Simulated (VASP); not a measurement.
# CdSe in VASP: single point with PBEsol

Aim: the single point of CdSe with PBEsol.

Program: VASP 6.6.1. These are calculated values, not measurements. Logs are shortened: lines on timing, memory, paths and dates and some standing lists are left out, and cuts for length are marked.

## 1. The cell of the first run

The cell holds a slab with vacuum, 20 atoms: a = 4.303 Å, b = 7.018 Å, c = 30.148 Å, α = 90.00°, β = 90.00°, γ = 90.00°.

## 2. Single point, PBEsol

INCAR reads:

```
SYSTEM = CdSe
ALGO     = Normal         ! electronic algorithm
DIPOL    = 0.5 0.5 0.500
EDIFF    = 1E-6           ! SCF threshold, eV
ENCUT    = 400            ! plane-wave cutoff, eV
GGA      = PS             ! functional
GGA_COMPAT= .False.      
IDIPOL   = 3            
ISIF     = 2              ! what is computed and relaxed
ISMEAR   = 0              ! smearing method
LASPH    = .True.         ! aspherical terms in the spheres
LCHARG   = .True.         ! write CHGCAR
LDIPOL   = .True.       
LELF     = .True.         ! ELF
LREAL    = .False.        ! projectors in reciprocal space
LVACPOTAV= .True.       
LVHAR    = .True.       
LWAVE    = .False.        ! write WAVECAR
NBANDS   = 106            ! bands
NELM     = 120            ! most SCF steps
NELMDL   = -8           
PREC     = Accurate       ! precision mode
SIGMA    = 0.03           ! smearing width, eV
```

KPOINTS reads:

```
k-points
0
Gamma
  4 3 1
  0 0 0
```

POSCAR reads:

```
CdSe
1.0
    4.3028921054      0.0000000000      0.0000000000
    0.0000000000      7.0184063808      0.0000000000
    0.0000000000      0.0000000000     30.1478256054
Cd Se
10 10
Direct
    0.5000000000     -0.0561889043      0.2533222483
    1.0000000000      0.5197876910      0.2703360741
    1.0000000000      0.0065618279      0.3572171969
    0.5000000000      0.5086600397      0.3961983071
    0.5000000000      0.0053806813      0.4799566301
    1.0000000000      0.5053802992      0.5200420660
    1.0000000000      0.0086595136      0.6038004838
    0.5000000000      0.5065608241      0.6427813976
    0.5000000000      0.0197862719      0.7296626717
    1.0000000000      0.4438097564      0.7466762358
    0.5000000000      0.6053894743      0.2253528002
    1.0000000000      0.1323626351      0.2743902709
    1.0000000000      0.6302475488      0.3545027497
    0.5000000000      0.1327310843      0.3978988314
    0.5000000000      0.6300724268      0.4788452011
    1.0000000000      0.1300721648      0.5211535740
    1.0000000000      0.6327303472      0.6020998742
    0.5000000000      0.1302465348      0.6454960070
    0.5000000000      0.6323614994      0.7256083016
    1.0000000000      0.1053882837      0.7746458324
```

Potentials or basis: VASP PAW PBE potentials, release 64 (Cd, Se).

Command:

```sh
cat potpaw_PBE.64/Cd/POTCAR potpaw_PBE.64/Se/POTCAR > POTCAR
mpirun -np 1 vasp_std > vasp.out
```

OUTCAR:

```text
SYSTEM = CdSe
   EDIFF = 1E-6
   ENCUT = 400
   GGA = PS
   ISIF = 2
   ISMEAR = 0
   LASPH = .True.
   LREAL = .False.
   NELM = 120
   NELMDL = -8
   PREC = Accurate

 ion  position               nearest neighbor table
   1  0.500  0.944  0.253-  11 2.52  12 2.60  12 2.60   2 3.71   2 3.71
   2  0.000  0.520  0.270-  11 2.61  11 2.61  13 2.65  12 2.72   1 3.71   1 3.71
   3  0.000  0.007  0.357-  14 2.63  14 2.63  13 2.64  12 2.65
   4  0.500  0.509  0.396-  15 2.63  13 2.63  13 2.63  14 2.64
   5  0.500  0.005  0.480-  14 2.63  16 2.63  16 2.63  15 2.63
   6  0.000  0.505  0.520-  17 2.63  15 2.63  15 2.63  16 2.63
   7  0.000  0.009  0.604-  16 2.63  18 2.63  18 2.63  17 2.64
   8  0.500  0.507  0.643-  17 2.63  17 2.63  18 2.64  19 2.65
   9  0.500  0.020  0.730-  20 2.61  20 2.61  18 2.65  19 2.72  10 3.71  10 3.71
  10  0.000  0.444  0.747-  20 2.52  19 2.60  19 2.60   9 3.71   9 3.71
  11  0.500  0.605  0.225-   1 2.52   2 2.61   2 2.61
  12  0.000  0.132  0.274-   1 2.60   1 2.60   3 2.65   2 2.72
  13  0.000  0.630  0.355-   4 2.63   4 2.63   3 2.64   2 2.65
  14  0.500  0.133  0.398-   3 2.63   3 2.63   5 2.63   4 2.64
  15  0.500  0.630  0.479-   4 2.63   6 2.63   6 2.63   5 2.63
  16  0.000  0.130  0.521-   7 2.63   5 2.63   5 2.63   6 2.63
  17  0.000  0.633  0.602-   8 2.63   8 2.63   6 2.63   7 2.64
  18  0.500  0.130  0.645-   7 2.63   7 2.63   8 2.64   9 2.65
  19  0.500  0.632  0.726-  10 2.60  10 2.60   8 2.65   9 2.72
  20  0.000  0.105  0.775-  10 2.52   9 2.61   9 2.61

  LATTYP: Found a simple orthorhombic cell.
 ALAT       =     4.3028921054
 B/A-ratio  =     1.6310904873
 C/A-ratio  =     7.0064098441

  Lattice vectors:

 A1 = (   4.3028921054,   0.0000000000,   0.0000000000)
 A2 = (   0.0000000000,   7.0184063808,   0.0000000000)
 A3 = (   0.0000000000,   0.0000000000,  30.1478256054)

Analysis of symmetry for initial positions (statically):
=====================================================================
 Subroutine PRICEL returns:
 Original cell was already a primitive cell.

 Routine SETGRP: Setting up the symmetry group for a
 simple orthorhombic supercell.

 Subroutine GETGRP returns: Found  4 space group operations
 (whereof  2 operations were pure point group operations)
 out of a pool of  8 trial point group operations.

The static configuration has the point symmetry C_1h.
 The point group associated with its full space group is C_2v.

Analysis of symmetry for dynamics (positions and initial velocities):
=====================================================================
 Subroutine PRICEL returns:
 Original cell was already a primitive cell.

 Routine SETGRP: Setting up the symmetry group for a
 simple orthorhombic supercell.

 Subroutine GETGRP returns: Found  4 space group operations
 (whereof  2 operations were pure point group operations)
 out of a pool of  8 trial point group operations.

The dynamic configuration has the point symmetry C_1h.
 The point group associated with its full space group is C_2v.

 Subroutine INISYM returns: Found  4 space group operations
 (whereof  2 operations are pure point group operations),
 and found     1 'primitive' translations

----------------------------------------------------------------------------------------

                                     Primitive cell

  volume of cell :     910.4476

  direct lattice vectors                    reciprocal lattice vectors
     4.302892105  0.000000000  0.000000000     0.232401830  0.000000000  0.000000000
     0.000000000  7.018406381  0.000000000     0.000000000  0.142482488  0.000000000
     0.000000000  0.000000000 30.147825605     0.000000000  0.000000000  0.033169888

  length of vectors
     4.302892105  7.018406381 30.147825605     0.232401830  0.142482488  0.033169888

  position of ions in fractional coordinates (direct lattice)
     0.500000000  0.943811096  0.253322248
     0.000000000  0.519787691  0.270336074
     0.000000000  0.006561828  0.357217197
     0.500000000  0.508660040  0.396198307
     0.500000000  0.005380681  0.479956630
     0.000000000  0.505380299  0.520042066
[... 12 lines left out ...]
     0.500000000  0.632361499  0.725608302
     0.000000000  0.105388284  0.774645832

  ion indices of the primitive-cell ions
   primitive index   ion index
                 1           1
                 2           2
                 3           3
                 4           4
                 5           5
                 6           6
[... 12 lines left out ...]
                19          19
                20          20

----------------------------------------------------------------------------------------

 KPOINTS: k-points

Automatic generation of k-mesh.
 Grid dimensions read from file:
 generate k-points for:    4    3    1

 Generating k-lattice:

  Cartesian coordinates                     Fractional coordinates (reciprocal lattice)
     0.058100458  0.000000000  0.000000000     0.250000000  0.000000000  0.000000000
     0.000000000  0.047494163  0.000000000     0.000000000  0.333333333  0.000000000
     0.000000000  0.000000000  0.033169888     0.000000000  0.000000000  1.000000000

  Length of vectors
     0.058100458  0.047494163  0.033169888

  Shift w.r.t. Gamma in fractional coordinates (k-lattice)
     0.000000000  0.000000000  0.000000000

 Subroutine IBZKPT returns following result:
 ===========================================

 Found      6 irreducible k-points:

 Following reciprocal coordinates:
            Coordinates               Weight
  0.000000  0.000000  0.000000      1.000000
  0.250000  0.000000  0.000000      2.000000
  0.500000  0.000000  0.000000      1.000000
  0.000000  0.333333  0.000000      2.000000
  0.250000  0.333333  0.000000      4.000000
  0.500000  0.333333  0.000000      2.000000
   k-points           NKPTS =      6   k-points in BZ     NKDIM =      6   number of bands    NBANDS=    106
   number of dos      NEDOS =    301   number of ions     NIONS =     20
   total plane-waves  NPLWV = 268800
   dimension x,y,z NGX =    28 NGY =   48 NGZ =  200
   dimension x,y,z NGXF=    56 NGYF=   96 NGZF=  400
   ions per type =              10  10
   NGX,Y,Z   is equivalent  to a cutoff of  10.82, 11.37, 11.03 a.u.
   NGXF,Y,Z  is equivalent  to a cutoff of  21.64, 22.74, 22.06 a.u.
 SYSTEM =  CdSe
   PREC   = accura    normal or accurate (medium, high low for compatibility)
   ISTART =      0    job   : 0-new  1-cont  2-samecut
   ICHARG =      2    charge: 1-file 2-atom 10-const
   ISPIN  =      1    spin polarized calculation?
   LNONCOLLINEAR =      F non collinear calculations
   LSORBIT =      F    spin-orbit coupling
   LASPH  =      T    aspherical Exc in radial PAW
   ENCUT  =  400.0 eV  29.40 Ry    5.42 a.u.   7.02 11.45 49.16*2*pi/ulx,y,z
   NELM   =    120;   NELMIN=  2; NELMDL= -8     # of ELM steps
   EDIFF  = 0.1E-05   stopping-criterion for ELM
   LREAL  =      F    real-space projection
   EDIFFG = 0.1E-04   stopping-criterion for IOM
   NSW    =      0    number of steps for IOM
   IBRION =     -1    ionic relax: 0-MD 1-quasi-New 2-CG
   NFREE  =      0    steps in history (QN), initial steepest desc. (CG)
   ISIF   =      2    stress and relaxation
   ISYM   =      2    0-nonsym 1-usesym 2-fastsym
   POTIM  = 0.5000    time-step for ionic-motion
   TEBEG  =    0.0;   TEEND  =   0.0 temperature during run
   PSTRESS=    0.0 pullay stress
   NELECT =     180.0000    total number of electrons
   NUPDOWN=      -1.0000    fix difference up-down
   EMIN   =  10.00;   EMAX   =-10.00  energy-range for DOS
   EFERMI =   0.00;   METHOD = LEGACY
   ISMEAR =     0;   SIGMA  =   0.03  broadening in eV -4-tet -1-fermi 0-gaus
   EFERMI_NEDOS =   21; number of points for ismear=-14 and -15
   IALGO  =     38    algorithm
   IMIX   =      4    mixing-type and parameters
     AMIX     =   0.40;   BMIX     =  1.00
     AMIX_MAG =   1.60;   BMIX_MAG =  1.00
  volume/ion in A,a.u.               =      45.52       307.20
  Fermi-wavevector in a.u.,A,eV,Ry     =   0.953705  1.802241 12.375220  0.909553
  Thomas-Fermi vector in A             =   2.082384
   LORBIT       =      0    0 simple, 1 ext, 2 COOP (PROOUT), +10 PAW based schemes
   GGA     = PS    functional components
   LHFCALC =     F    Hartree Fock is set to
   AEXX    =    0.0000 exact exchange contribution
   IVDW    =     0    specifies the selected vdW correction
   LEPSILON=     F    determine dielectric tensor
   LRPA    =     F    only Hartree local field effects (RPA)
 non-spin polarized calculation
 Gauss-broadening in eV      SIGMA  =   0.03
  energy-cutoff  :      400.00
  volume of cell :      910.45
 maximum number of plane-waves:     16582
   NGX = 15   NGY = 23   NGZ = 99

 number of electron     179.9999965 magnetization

 dipolmoment           0.000000      0.000000      0.002642 electrons x Angstroem

 Free energy of the ion-electron system (eV)
  ---------------------------------------------------
  ext. energy  EPLUGINS =         0.00000000
  ---------------------------------------------------
  free energy    TOTEN  =       -60.49920747 eV

  energy without entropy =      -60.49920747  energy(sigma->0) =      -60.49920747

 E-fermi :  -1.4708     XC(G=0):  -5.9453

 val. band max:       -1.6287758335   @ k =   0.0000   0.0000   0.0000
 cond. band min:      -0.7153268948   @ k =   0.0000   0.0000   0.0000
 fundamental gap:      0.9134489387
 Fermi energy:        -1.4707550374

 k-point     1 :       0.0000    0.0000    0.0000
  band No.  band energies     occupation
      1     -14.2759      2.00000
      2     -14.2121      2.00000
      3     -14.1137      2.00000
      4     -14.0102      2.00000
      5     -13.9314      2.00000
      6     -13.8886      2.00000
[... 94 lines left out ...]
    101       2.8714      0.00000
    102       2.8826      0.00000

 k-point     2 :       0.2500    0.0000    0.0000
  band No.  band energies     occupation
      1     -14.1481      2.00000
      2     -14.1012      2.00000
      3     -14.0260      2.00000
      4     -13.9428      2.00000
      5     -13.8675      2.00000
      6     -13.8380      2.00000
[... 514 lines left out ...]
    101       2.8097      0.00000
    102       2.8139      0.00000
 [bands above 102 left out]

------------------------ aborting loop because EDIFF is reached ----------------------------------------

  FORCE on cell =-STRESS in cart. coord.  units (eV):
  Direction    XX          YY          ZZ          XY          YZ          ZX
  --------------------------------------------------------------------------------------
  -------------------------------------------------------------------------------------
  Total       -1.0399685     -0.3247495      0.0850150      0.0000000      0.0000000      0.0000000
  in kB       -1.8301041     -0.5714841      0.1496068      0.0000000      0.0000000      0.0000000
  external PRESSURE =      -0.7506605 kB  Pullay stress =       0.0000000 kB

 VOLUME and BASIS-vectors are now :
 -----------------------------------------------------------------------------
  energy-cutoff  :      400.00
  volume of cell :      910.45
      direct lattice vectors                 reciprocal lattice vectors
     4.302892105  0.000000000  0.000000000     0.232401830  0.000000000  0.000000000
     0.000000000  7.018406381  0.000000000     0.000000000  0.142482488  0.000000000
     0.000000000  0.000000000 30.147825605     0.000000000  0.000000000  0.033169888

 POSITION                                       TOTAL-FORCE (eV/Angst)
 -----------------------------------------------------------------------------------
      2.15145      6.62405      7.63711         0.000000      0.012382      0.004675
      0.00000      3.64808      8.15004         0.000000     -0.052829     -0.022466
      0.00000      0.04605     10.76932         0.000000      0.005746      0.026365
      2.15145      3.56998     11.94452         0.000000      0.018994     -0.014446
      2.15145      0.03776     14.46965         0.000000      0.002695      0.021730
      0.00000      3.54696     15.67814         0.000000      0.002695     -0.021730
[... 12 lines left out ...]
      2.15145      4.43817     21.87551         0.000000      0.015920      0.035158
      0.00000      0.73966     23.35389         0.000000      0.007195      0.065263
 -----------------------------------------------------------------------------------
    total drift:                                0.000000     -0.014366      0.302942

  FREE ENERGIE OF THE ION-ELECTRON SYSTEM (eV)
  ---------------------------------------------------
  free  energy   TOTEN  =       -60.4992074745 eV

  energy  without entropy=      -60.4992074745  energy(sigma->0) =      -60.49920747

 vacuum level on the upper side and lower side of the slab         4.027         4.011
```

Wall time 22 min (1 thread of AMD EPYC 7R43 (Zen 3), shared host); peak memory 0.69 GiB.

What came out:

```yaml
Free_energy: -60.4992 eV
Largest_force: 0.066 eV/Å
Band_gap_on_the_k_mesh: 0.91 eV
```

Forces on the atoms (eV/Å):
```
Cd   0.000  0.012  0.005
Cd   0.000 -0.053 -0.022
Cd   0.000  0.006  0.026
Cd   0.000  0.019 -0.014
Cd   0.000  0.003  0.022
Cd   0.000  0.003 -0.022
Cd   0.000  0.019  0.014
Cd   0.000  0.006 -0.026
Cd   0.000 -0.053  0.022
Cd   0.000  0.012 -0.005
Se   0.000  0.007 -0.065
Se   0.000  0.016 -0.035
Se   0.000  0.009  0.029
Se   0.000 -0.022 -0.010
Se   0.000  0.003  0.003
Se   0.000  0.003 -0.003
Se   0.000 -0.022  0.010
Se   0.000  0.009 -0.029
Se   0.000  0.016  0.035
Se   0.000  0.007  0.065
```

Levels at points of the mesh, in eV from the valence-band top:
```csv
k point,band 86,band 87,band 88,band 89,band 90,band 91,band 92,band 93,band 94,band 95
"(0.00, 0.00, 0.00)",-0.29,-0.29,-0.15,-0.06,0.00,0.91,1.53,2.13,2.34,2.68
"(0.50, 0.00, 0.00)",-1.28,-1.03,-1.03,-0.85,-0.85,3.14,3.15,3.29,3.29,3.50
```

Caveat: the PAW data sets were made with another functional, which shifts forces and pressure a little.
